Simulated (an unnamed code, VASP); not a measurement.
**LuTa2 in VASP and in the unnamed code**

```xyz
6
Lattice="3.7553 0.0000 0.0000 0.0000 3.7553 0.0000 0.0000 0.0000 7.6054" Properties=species:S:1:pos:R:3 pbc="T T T"
Lu    0.0000    1.8777    5.5404
Lu    1.8777    0.0000    2.0649
Ta    0.0000    0.0000    0.0000
Ta    1.8777    1.8777    0.0000
Ta    0.0000    1.8777    2.8210
Ta    1.8777    0.0000    4.7843
```

Change from the starting cell: species swapped into the SmTe2 type (P4/nmm, No. 129).

Alike in both runs: task relaxation of cell and atoms; functional PBE; k mesh 4 × 4 × 2; occupations gaussian, width 0.1 eV; no spin polarisation.

```csv
,VASP,unnamed code
version,VASP 6.6.1,unnamed code
potentials or method,"VASP PAW PBE potentials, release 64 (Lu, Ta_pv), cutoff 600 eV","scalar-relativistic, plane waves, PAW"
valence electrons in the cell,94,102
```

VASP gave:

```
gap on the k mesh at the Fermi level, each at its own relaxed structure (eV)  : none
relaxed volume (Å³/atom)                                                      : 23.72
relaxed length of the cell vector where the two differ most in proportion (Å) : 10.381
```

**Question.** Estimate the unnamed code's values.

**Answer.** gap on the k mesh at the Fermi level, each at its own relaxed structure (eV): none; relaxed volume (Å³/atom): 23.55; relaxed length of the cell vector where the two differ most in proportion (Å): 10.302.

A gap of «none» marks a metal or a gap that the smearing closes. VASP's potentials hold 94 valence electrons a cell and the unnamed code's 102, so a difference there can come from the potentials and not from the codes.

The k mesh is coarse, so the values compare programs but aren't converged. Neither program's run includes spin-orbit coupling. Noted on VASP's run: the volume moved by over 15 %.

Cost of the runs:

|  | VASP | unnamed code |
| --- | --- | --- |
| wall time | not given | 129 s |
| run on | 1 core | 1 thread |
| processor | Intel Xeon 6975P-C (Granite Rapids) | Arm Neoverse V2 |
| launch command | `mpirun -np 1 vasp_std > vasp.out` | `dft run input.yaml --threads 1 --pin off --max-ram 2560MiB --backend cpu --events-out ev --progress --plain --runs-dir out` |

Each time is that of a single run on a shared host, so it is rough. The unnamed code's time covers its whole relaxation, of 17 steps. The unnamed code was a development build.
